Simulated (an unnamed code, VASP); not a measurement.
## One calculation of KTaO3, two programs

Contents of POSCAR:

```
KTaO3
1.0
    3.9786158637      0.0000000000      0.0000000000
    0.0000000000      3.9786158637      0.0000000000
    0.0000000000      0.0000000000      3.9786158637
K Ta O
1 1 3
Direct
    0.0000000000      0.0000000000      0.0000000000
    0.5000000000      0.5000000000      0.5000000000
    0.0000000000      0.5000000000      0.5000000000
    0.5000000000      0.5000000000      0.0000000000
    0.5000000000      0.0000000000      0.5000000000
```

INCAR.step1

```
PREC = Accurate ; ENCUT = 520
ISMEAR = 0 ; SIGMA = 0.05
LREAL = False ; LASPH = True
NELM = 100 ; NBANDS = 27
GGA = PE ; ALGO = Normal
EDIFF = 1E-4 ; LWAVE = True
LCHARG = False
```

INCAR.step2

```
PREC = Accurate ; ENCUT = 520
EDIFF = 1E-6 ; ISMEAR = 0
SIGMA = 0.05 ; LREAL = False
LASPH = True ; NELM = 100
ALGO = Normal ; ISIF = 2
LWAVE = False ; LCHARG = True
METAGGA = R2SCAN ; LMIXTAU = True
LELF = True ; LVHAR = True
NBANDS = 27 ; ISTART = 1
```

The input KPOINTS:

```
Automatic mesh
0
Gamma
  6 6 6
```

Input for the unnamed code:

```yaml
crystal:
  lattice:
    - [3.9786158637, 0.0, 0.0]
    - [0.0, 3.9786158637, 0.0]
    - [0.0, 0.0, 3.9786158637]
  atoms:
    - { symbol: K, position: [0.0, 0.0, 0.0] }
    - { symbol: Ta, position: [0.5, 0.5, 0.5] }
    - { symbol: O, position: [0.0, 0.5, 0.5] }
    - { symbol: O, position: [0.5, 0.5, 0.0] }
    - { symbol: O, position: [0.5, 0.0, 0.5] }
basis:
  ecutwfc: 500
  ecutrho_ratio: 4
kpoints:
  mp_grid: { grid: [6, 6, 6] }
hamiltonian:
  xc: r2scan
scf:
  occupations: { method: gaussian, width: 0.05 }
output:
  forces: true
  stress: true
  eigenvalues: true
```

Alike in both runs: task single point; functional r2SCAN; k mesh 6 × 6 × 6; occupations gaussian, width 0.05 eV; no spin polarisation.

|  | VASP | unnamed code |
| --- | --- | --- |
| version | VASP 6.6.1 | unnamed code |
| potentials or method | VASP PAW PBE potentials, release 64 (K_sv, Ta_pv, O) | scalar-relativistic, plane waves, PAW |
| plane-wave cutoff (eV) | 520 | 500 |
| valence electrons in the cell | 38 | 40 |

|  | VASP | unnamed code | unnamed code less VASP |
| --- | --- | --- | --- |
| gap on the k mesh at the Fermi level (eV) | 2.62 | 2.65 | +0.031 |
| least direct gap on the mesh (eV) | 3.27 | 3.28 | +0.017 |
| pressure (GPa) | 2.8 | 1.9 | -0.97 |

VASP's potentials were made for PBE, not for r2SCAN. VASP's potentials hold 38 valence electrons a cell and the unnamed code's 40, so a difference there can come from the potentials and not from the codes.

Spin-orbit coupling is off throughout.

How long it took:

|  | unnamed code | VASP |
| --- | --- | --- |
| wall time | 1.7 s | not given |
| run on | 4 threads | 1 core |
| processor | Arm Neoverse V1 | Intel Xeon Platinum 8488C (Sapphire Rapids) |
| launch command | `dft run input.yaml --threads 4 --pin off --max-ram 7168MiB --backend cpu --events-out ev --progress --plain --runs-dir out` | `mpirun -np 1 vasp_std > vasp.out` |

Each run was timed once on a host shared with other jobs, which can slow it. A time includes anything else that the run computed. The unnamed code was a development build.
